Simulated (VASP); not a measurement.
A run of VASP 6.6.1:

File INCAR:

```
  PREC = Accurate
  ENCUT = 500
  EDIFF = 1E-6
  ISMEAR = -1
  SIGMA = 0.02
  LREAL = False
  LASPH = True
  NELM = 120
  ALGO = Normal
  ISIF = 2
  LWAVE = False
  LCHARG = True
  GGA = PE
  LELF = True
  LVHAR = True
  NBANDS = 11
  GGA_COMPAT = False
```

The input KPOINTS:

```
Automatic mesh
0
Gamma
  8 8 8
```

Contents of POSCAR:

```
AlP
1.0
   -0.0365234294      2.7027337786      2.7027337786
    2.7027337786     -0.0365234294      2.7027337786
    2.7027337786      2.7027337786     -0.0365234294
Al P
1 1
Direct
   -0.0010661854     -0.0010661854     -0.0010661854
    0.2510661854      0.2510661854      0.2510661854
```

Potentials or basis: VASP PAW PBE potentials, release 64 (Al, P).

Command:

```sh
$ cat potpaw_PBE.64/Al/POTCAR potpaw_PBE.64/P/POTCAR > POTCAR
$ mpirun -np 1 vasp_std > vasp.out
```

Hardware: 1 thread of Intel Xeon 8259CL, on a shared host.

Task: Estimate the wall time of this run.

Result: Wall time 39 s on 1 thread of Intel Xeon 8259CL, on a shared host, peak memory 0.16 GiB. Counts: scf iterations 12, k points 65.
